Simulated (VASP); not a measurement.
# SrVO3 (Pm-3m) in VASP: a series of runs

Runs on SrVO3. Level: PBE. Tasks: single point.

Everything below comes from runs of VASP 6.6.1. Logs are shortened: lines on timing, memory, paths and dates and some standing lists are left out, and cuts for length are marked.

## 1. The cell of the first run

Symmetry: Pm-3m, No. 221, cubic system. Conventional cell: a = 3.698 Å, b = 3.698 Å, c = 3.698 Å, α = 90.00°, β = 90.00°, γ = 90.00°. Sr (site symmetry m-3m) has 12 O at 2.61 Å and 8 V at 3.20 Å within 3.4 Å. Within 2.5 Å of V (site symmetry m-3m) lie 6 O at 1.85 Å. Within 2.5 Å of O (site symmetry 4/mmm) lie 2 V at 1.85 Å.

## 2. Single point, PBE, collinear spin, ferromagnetic start (10.11 Å³/atom)

The input, INCAR:

```
  PREC = Accurate
  ENCUT = 520
  EDIFF = 1E-6
  ISMEAR = 0
  SIGMA = 0.1
  LREAL = F
  LASPH = T
  NELM = 150
  ALGO = Normal
  ISIF = 2
  LWAVE = F
  LCHARG = T
  ISPIN = 2
  MAGMOM = 0 0.29 0 0 0
  LORBIT = 11
  LMAXMIX = 4
  GGA = PE
  LELF = T
  LVHAR = T
  NBANDS = 32
```

The input, KPOINTS:

```
regular mesh
0
Gamma
  10 10 10
```

The input, POSCAR:

```
SrVO3
1.0
    3.6978856842      0.0000000000      0.0000000000
    0.0000000000      3.6978856842      0.0000000000
    0.0000000000      0.0000000000      3.6978856842
Sr V O
1 1 3
Direct
    0.5000000000      0.5000000000      0.5000000000
    0.0000000000      0.0000000000      0.0000000000
    0.5000000000      0.0000000000      0.0000000000
    0.0000000000      0.5000000000      0.0000000000
    0.0000000000      0.0000000000      0.5000000000
```

Potentials or basis: VASP PAW PBE potentials, release 64 (Sr_sv, V_sv, O).

Launch:

```
$ cat potpaw_PBE.64/Sr_sv/POTCAR potpaw_PBE.64/V_sv/POTCAR potpaw_PBE.64/O/POTCAR > POTCAR
$ mpirun -np 1 vasp_std > vasp.out
```

OUTCAR:

```text
PREC = Accurate
   ENCUT = 520
   EDIFF = 1E-6
   ISMEAR = 0
   LREAL = F
   LASPH = T
   NELM = 150
   ISIF = 2
   ISPIN = 2
   LORBIT = 11
   GGA = PE

 ion  position               nearest neighbor table
   1  0.500  0.500  0.500-   3 2.61   4 2.61   5 2.61   3 2.61   4 2.61   3 2.61   5 2.61   3 2.61
                             4 2.61   5 2.61   4 2.61   5 2.61   2 3.20   2 3.20   2 3.20   2 3.20
   2  0.000  0.000  0.000-   3 1.85   4 1.85   5 1.85   5 1.85   4 1.85   3 1.85   1 3.20   1 3.20
                             1 3.20   1 3.20   1 3.20   1 3.20   1 3.20   1 3.20
   3  0.500  0.000  0.000-   2 1.85   2 1.85   1 2.61   1 2.61   1 2.61   1 2.61
   4  0.000  0.500  0.000-   2 1.85   2 1.85   1 2.61   1 2.61   1 2.61   1 2.61
   5  0.000  0.000  0.500-   2 1.85   2 1.85   1 2.61   1 2.61   1 2.61   1 2.61

  LATTYP: Found a simple cubic cell.
 ALAT       =     3.6978856842

  Lattice vectors:

 A1 = (   3.6978856842,   0.0000000000,   0.0000000000)
 A2 = (   0.0000000000,   3.6978856842,   0.0000000000)
 A3 = (   0.0000000000,   0.0000000000,   3.6978856842)

Analysis of symmetry for initial positions (statically):
=====================================================================
 Subroutine PRICEL returns:
 Original cell was already a primitive cell.

 Routine SETGRP: Setting up the symmetry group for a
 simple cubic supercell.

 Subroutine GETGRP returns: Found 48 space group operations
 (whereof 48 operations were pure point group operations)
 out of a pool of 48 trial point group operations.

The static configuration has the point symmetry O_h .

Analysis of symmetry for dynamics (positions and initial velocities):
=====================================================================
 Subroutine PRICEL returns:
 Original cell was already a primitive cell.

 Routine SETGRP: Setting up the symmetry group for a
 simple cubic supercell.

 Subroutine GETGRP returns: Found 48 space group operations
 (whereof 48 operations were pure point group operations)
 out of a pool of 48 trial point group operations.

The dynamic configuration has the point symmetry O_h .

Analysis of structural, dynamic, and magnetic symmetry:
=====================================================================
 Subroutine PRICEL returns:
 Original cell was already a primitive cell.

 Routine SETGRP: Setting up the symmetry group for a
 simple cubic supercell.

 Subroutine GETGRP returns: Found 48 space group operations
 (whereof 48 operations were pure point group operations)
 out of a pool of 48 trial point group operations.

The overall configuration has the point symmetry O_h .

 Subroutine INISYM returns: Found 48 space group operations
 (whereof 48 operations are pure point group operations),
 and found     1 'primitive' translations

----------------------------------------------------------------------------------------

                                     Primitive cell

  volume of cell :      50.5662

  direct lattice vectors                    reciprocal lattice vectors
     3.697885684  0.000000000  0.000000000     0.270424801  0.000000000  0.000000000
     0.000000000  3.697885684  0.000000000     0.000000000  0.270424801  0.000000000
     0.000000000  0.000000000  3.697885684     0.000000000  0.000000000  0.270424801

  length of vectors
     3.697885684  3.697885684  3.697885684     0.270424801  0.270424801  0.270424801

  position of ions in fractional coordinates (direct lattice)
     0.500000000  0.500000000  0.500000000
     0.000000000  0.000000000  0.000000000
     0.500000000  0.000000000  0.000000000
     0.000000000  0.500000000  0.000000000
     0.000000000  0.000000000  0.500000000

  ion indices of the primitive-cell ions
   primitive index   ion index
                 1           1
                 2           2
                 3           3
                 4           4
                 5           5

----------------------------------------------------------------------------------------

 KPOINTS: regular mesh

Automatic generation of k-mesh.
 Grid dimensions read from file:
 generate k-points for:   10   10   10

 Generating k-lattice:

  Cartesian coordinates                     Fractional coordinates (reciprocal lattice)
     0.027042480  0.000000000  0.000000000     0.100000000  0.000000000  0.000000000
     0.000000000  0.027042480  0.000000000     0.000000000  0.100000000  0.000000000
     0.000000000  0.000000000  0.027042480     0.000000000  0.000000000  0.100000000

  Length of vectors
     0.027042480  0.027042480  0.027042480

  Shift w.r.t. Gamma in fractional coordinates (k-lattice)
     0.000000000  0.000000000  0.000000000

 Subroutine IBZKPT returns following result:
 ===========================================

 Found     56 irreducible k-points:

 Following reciprocal coordinates:
            Coordinates               Weight
  0.000000  0.000000  0.000000      1.000000
  0.100000  0.000000  0.000000      6.000000
  0.200000  0.000000  0.000000      6.000000
  0.300000  0.000000  0.000000      6.000000
  0.400000  0.000000  0.000000      6.000000
  0.500000  0.000000  0.000000      3.000000
[... 16 lines left out ...]
  0.200000  0.100000  0.100000     24.000000
  0.300000  0.100000  0.100000     24.000000
 [... further k-points ...]
   k-points           NKPTS =     56   k-points in BZ     NKDIM =     56   number of bands    NBANDS=     32
   number of dos      NEDOS =    301   number of ions     NIONS =      5
   total plane-waves  NPLWV =  21952
   dimension x,y,z NGX =    28 NGY =   28 NGZ =   28
   dimension x,y,z NGXF=    56 NGYF=   56 NGZF=   56
   ions per type =               1   1   3
   NGX,Y,Z   is equivalent  to a cutoff of  12.59, 12.59, 12.59 a.u.
   NGXF,Y,Z  is equivalent  to a cutoff of  25.18, 25.18, 25.18 a.u.
 SYSTEM =  unknown system
   PREC   = accura    normal or accurate (medium, high low for compatibility)
   ISTART =      0    job   : 0-new  1-cont  2-samecut
   ICHARG =      2    charge: 1-file 2-atom 10-const
   ISPIN  =      2    spin polarized calculation?
   LNONCOLLINEAR =      F non collinear calculations
   LSORBIT =      F    spin-orbit coupling
   LASPH  =      T    aspherical Exc in radial PAW
   ENCUT  =  520.0 eV  38.22 Ry    6.18 a.u.   6.88  6.88  6.88*2*pi/ulx,y,z
   NELM   =    150;   NELMIN=  2; NELMDL= -5     # of ELM steps
   EDIFF  = 0.1E-05   stopping-criterion for ELM
   LREAL  =      F    real-space projection
   EDIFFG = 0.1E-04   stopping-criterion for IOM
   NSW    =      0    number of steps for IOM
   IBRION =     -1    ionic relax: 0-MD 1-quasi-New 2-CG
   NFREE  =      0    steps in history (QN), initial steepest desc. (CG)
   ISIF   =      2    stress and relaxation
   ISYM   =      2    0-nonsym 1-usesym 2-fastsym
   POTIM  = 0.5000    time-step for ionic-motion
   TEBEG  =    0.0;   TEEND  =   0.0 temperature during run
   PSTRESS=    0.0 pullay stress
   NELECT =      41.0000    total number of electrons
   NUPDOWN=      -1.0000    fix difference up-down
   EMIN   =  10.00;   EMAX   =-10.00  energy-range for DOS
   EFERMI =   0.00;   METHOD = LEGACY
   ISMEAR =     0;   SIGMA  =   0.10  broadening in eV -4-tet -1-fermi 0-gaus
   EFERMI_NEDOS =   21; number of points for ismear=-14 and -15
   IALGO  =     38    algorithm
   IMIX   =      4    mixing-type and parameters
     AMIX     =   0.40;   BMIX     =  1.00
     AMIX_MAG =   1.60;   BMIX_MAG =  1.00
  volume/ion in A,a.u.               =      10.11        68.25
  Fermi-wavevector in a.u.,A,eV,Ry     =   1.526567  2.884794 31.707124  2.330408
  Thomas-Fermi vector in A             =   2.634583
   LORBIT       =     11    0 simple, 1 ext, 2 COOP (PROOUT), +10 PAW based schemes
   GGA     = PE    functional components
   LHFCALC =     F    Hartree Fock is set to
   AEXX    =    0.0000 exact exchange contribution
   IVDW    =     0    specifies the selected vdW correction
   LEPSILON=     F    determine dielectric tensor
   LRPA    =     F    only Hartree local field effects (RPA)
 spin polarized calculation
 Gauss-broadening in eV      SIGMA  =   0.10
  energy-cutoff  :      520.00
  volume of cell :       50.57
 maximum number of plane-waves:      1406
 NGX is ok and might be reduce to    28

 number of electron      40.9999998 magnetization       0.2470267

 Free energy of the ion-electron system (eV)
  ---------------------------------------------------
  ext. energy  EPLUGINS =         0.00000000
  ---------------------------------------------------
  free energy    TOTEN  =       -38.63724728 eV

  energy without entropy =      -38.62887875  energy(sigma->0) =      -38.63306301

 E-fermi :   7.6428     XC(G=0): -12.2090

 val. band max:        7.6400454293   @ k =   0.2000   0.2000   0.1000
 cond. band min:       7.6563165600   @ k =   0.4000   0.2000   0.0000
 fundamental gap:      0.0162711307
 Fermi energy:         7.6428347254

 spin component 1

 k-point     1 :       0.0000    0.0000    0.0000
  band No.  band energies     occupation
      1     -58.2808      1.00000
      2     -32.1878      1.00000
      3     -32.1878      1.00000
      4     -32.1878      1.00000
      5     -26.9161      1.00000
      6     -12.9142      1.00000
[... 24 lines left out ...]
     31      14.3508      0.00000
     32      22.7396      0.00000

 k-point     2 :       0.1000    0.0000    0.0000
  band No.  band energies     occupation
      1     -58.2806      1.00000
      2     -32.1938      1.00000
      3     -32.1875      1.00000
      4     -32.1875      1.00000
      5     -26.9103      1.00000
      6     -12.9206      1.00000
[... 24 lines left out ...]
     31      14.4947      0.00000
     32      22.7199      0.00000
[... 733 lines left out ...]
     31      15.3091      0.00000
     32      22.5510      0.00000

 k-point    24 :       0.3000    0.1000    0.1000
  band No.  band energies     occupation
      1     -58.2795      1.00000
      2     -32.2277      1.00000
      3     -32.1914      1.00000
      4     -32.1911      1.00000
      5     -26.8680      1.00000
      6     -12.9713      1.00000
[... 24 lines left out ...]
     31      16.0974      0.00000
     32      21.9422      0.00000

 [... further k-points ...]

 spin component 2

 k-point     1 :       0.0000    0.0000    0.0000
  band No.  band energies     occupation
      1     -58.0444      1.00000
      2     -31.9563      1.00000
      3     -31.9563      1.00000
      4     -31.9563      1.00000
      5     -26.9158      1.00000
      6     -12.9025      1.00000
[... 24 lines left out ...]
     31      14.3791      0.00000
     32      22.8669      0.00000

 k-point     2 :       0.1000    0.0000    0.0000
  band No.  band energies     occupation
      1     -58.0443      1.00000
      2     -31.9625      1.00000
      3     -31.9560      1.00000
      4     -31.9560      1.00000
      5     -26.9100      1.00000
      6     -12.9091      1.00000
[... 24 lines left out ...]
     31      14.5212      0.00000
     32      22.8367      0.00000
[... 733 lines left out ...]
     31      15.3251      0.00000
     32      22.6343      0.00000

 k-point    24 :       0.3000    0.1000    0.1000
  band No.  band energies     occupation
      1     -58.0432      1.00000
      2     -31.9975      1.00000
      3     -31.9601      1.00000
      4     -31.9598      1.00000
      5     -26.8676      1.00000
      6     -12.9611      1.00000
[... 24 lines left out ...]
     31      16.1087      0.00000
     32      21.9848      0.00000

 [... further k-points ...]

------------------------ aborting loop because EDIFF is reached ----------------------------------------

  FORCE on cell =-STRESS in cart. coord.  units (eV):
  Direction    XX          YY          ZZ          XY          YZ          ZX
  --------------------------------------------------------------------------------------
  -------------------------------------------------------------------------------------
  Total       10.1054848     10.1054848     10.1054848      0.0000000     -0.0000000      0.0000000
  in kB      320.1896507    320.1896507    320.1896507      0.0000000     -0.0000000      0.0000000
  external PRESSURE =     320.1896507 kB  Pullay stress =       0.0000000 kB

 VOLUME and BASIS-vectors are now :
 -----------------------------------------------------------------------------
  energy-cutoff  :      520.00
  volume of cell :       50.57
      direct lattice vectors                 reciprocal lattice vectors
     3.697885684  0.000000000  0.000000000     0.270424801  0.000000000  0.000000000
     0.000000000  3.697885684  0.000000000     0.000000000  0.270424801  0.000000000
     0.000000000  0.000000000  3.697885684     0.000000000  0.000000000  0.270424801

 POSITION                                       TOTAL-FORCE (eV/Angst)
 -----------------------------------------------------------------------------------
      1.84894      1.84894      1.84894         0.000000      0.000000      0.000000
      0.00000      0.00000      0.00000         0.000000      0.000000      0.000000
      1.84894      0.00000      0.00000         0.000000      0.000000      0.000000
      0.00000      1.84894      0.00000         0.000000      0.000000      0.000000
      0.00000      0.00000      1.84894         0.000000      0.000000      0.000000
 -----------------------------------------------------------------------------------
    total drift:                                0.000000      0.000000     -0.000000

  FREE ENERGIE OF THE ION-ELECTRON SYSTEM (eV)
  ---------------------------------------------------
  free  energy   TOTEN  =       -38.6372472801 eV

  energy  without entropy=      -38.6288787485  energy(sigma->0) =      -38.63306301

 total charge

# of ion       s       p       d       tot
------------------------------------------
    1        2.007   5.830   0.278   8.115
    2        2.332   6.449   3.141  11.922
    3        1.571   3.546   0.000   5.117
    4        1.571   3.546   0.000   5.117
    5        1.571   3.546   0.000   5.117
--------------------------------------------------
tot          9.052  22.918   3.419  35.389

 magnetization (x)

# of ion       s       p       d       tot
------------------------------------------
    1       -0.000  -0.000   0.001   0.001
    2        0.002   0.002   0.221   0.224
    3       -0.000   0.001   0.000   0.001
    4       -0.000   0.001   0.000   0.001
    5       -0.000   0.001   0.000   0.001
--------------------------------------------------
tot          0.001   0.004   0.222   0.227
```

Run time: 90 s. Hardware: 1 thread of AMD EPYC 9R45 (Zen 5), shared host; peak memory 0.25 GiB.

What came out:

```yaml
Free_energy: -38.6372 eV
Pressure: 32.0 GPa
Net_moment: 0.25 μB per cell
Site_moments: Sr +0.00; V +0.22; O +0.00 μB
Valence_electrons_inside_the_program's_atomic_spheres: Sr 8.12; V 11.92; O 5.12
```

Caveat: the cell stands under pressure; a moment this small can come from the mesh or the smearing; semilocal functionals often make such compounds metallic where correlation or magnetic order opens a gap, which also shifts bond lengths.

## 3. Single point, PBE, collinear spin, ferromagnetic start (10.46 Å³/atom)

This run uses another cell than the first one, of 10.46 Å³/atom.

The input, INCAR:

```
PREC     = Accurate       # precision mode
ENCUT    = 520            # plane-wave cutoff, eV
EDIFF    = 1E-7           # SCF threshold, eV
ISMEAR   = 0              # smearing method
SIGMA    = 0.1            # smearing width, eV
LREAL    = False          # projectors in reciprocal space
LASPH    = True           # aspherical terms in the spheres
NELM     = 150            # most SCF steps
ALGO     = Normal         # electronic algorithm
ISIF     = 2              # what is computed and relaxed
LWAVE    = False          # write WAVECAR
LCHARG   = True           # write CHGCAR
ISPIN    = 2              # spin polarisation
MAGMOM   = 0 0.29 0 0 0   # initial moments
LORBIT   = 11             # projections on sites
LMAXMIX  = 4              # l up to which the mixer works
GGA      = PE             # functional
LELF     = True           # ELF
LVHAR    = True         
NBANDS   = 32             # bands
```

KPOINTS is that of step 2.

POSCAR, as its differences from that of step 2:

```diff
@@ -2,5 +2,5 @@
 1.0
-    3.6978856842      0.0000000000      0.0000000000
-    0.0000000000      3.6978856842      0.0000000000
-    0.0000000000      0.0000000000      3.6978856842
+    3.7394384395      0.0000000000      0.0000000000
+    0.0000000000      3.7394384395      0.0000000000
+    0.0000000000      0.0000000000      3.7394384395
 Sr V O
```

Potentials or basis: VASP PAW PBE potentials, release 64 (Sr_sv, V_sv, O).

Launch:

```
$ cat potpaw_PBE.64/Sr_sv/POTCAR potpaw_PBE.64/V_sv/POTCAR potpaw_PBE.64/O/POTCAR > POTCAR
$ mpirun -np 1 vasp_std > vasp.out
```

Wall time 91 s (1 thread of AMD EPYC 9R45 (Zen 5), shared host); peak memory 0.25 GiB.

The run converged. Its results:

| Property | Result |
| --- | --- |
| Free energy | -38.9301 eV |
| Pressure | 22.2 GPa |
| Net moment | 0.27 μB per cell |
| Site moments | Sr +0.00; V +0.24; O +0.00 μB |
| Valence electrons inside the program's atomic spheres | Sr 8.09; V 11.82; O 5.10 |

Levels at points of the mesh, in eV from the Fermi level:
Spin up:
| k point | band 16 | band 17 | band 18 | band 19 | band 20 | band 21 | band 22 | band 23 | band 24 | band 25 |
| --- | --- | --- | --- | --- | --- | --- | --- | --- | --- | --- |
| (0.00, 0.00, 0.00) | -3.63 | -3.63 | -2.60 | -2.60 | -2.60 | -1.23 | -1.23 | -1.23 | 1.48 | 1.48 |
| (0.50, 0.00, 0.00) | -5.04 | -4.97 | -4.62 | -3.10 | -3.10 | -1.08 | 0.99 | 0.99 | 1.52 | 4.09 |
| (0.50, 0.50, 0.00) | -5.70 | -4.33 | -3.93 | -3.93 | -2.37 | 0.96 | 0.96 | 1.34 | 2.68 | 6.09 |
| (0.50, 0.50, 0.50) | -6.38 | -6.38 | -2.25 | -2.25 | -2.25 | 1.64 | 1.64 | 1.64 | 5.33 | 5.33 |
Spin down:
| k point | band 16 | band 17 | band 18 | band 19 | band 20 | band 21 | band 22 | band 23 | band 24 | band 25 |
| --- | --- | --- | --- | --- | --- | --- | --- | --- | --- | --- |
| (0.00, 0.00, 0.00) | -3.62 | -3.62 | -2.60 | -2.60 | -2.60 | -0.95 | -0.95 | -0.95 | 1.61 | 1.61 |
| (0.50, 0.00, 0.00) | -4.97 | -4.96 | -4.61 | -3.10 | -3.10 | -0.79 | 1.23 | 1.23 | 1.66 | 4.20 |
| (0.50, 0.50, 0.00) | -5.64 | -4.32 | -3.92 | -3.92 | -2.36 | 1.22 | 1.22 | 1.61 | 2.80 | 6.18 |
| (0.50, 0.50, 0.50) | -6.32 | -6.32 | -2.25 | -2.25 | -2.25 | 1.90 | 1.90 | 1.90 | 5.34 | 5.34 |

Caveat: the cell stands under pressure; a moment this small can come from the mesh or the smearing; semilocal functionals often make such compounds metallic where correlation or magnetic order opens a gap, which also shifts bond lengths.

[end of part 1 of 2]
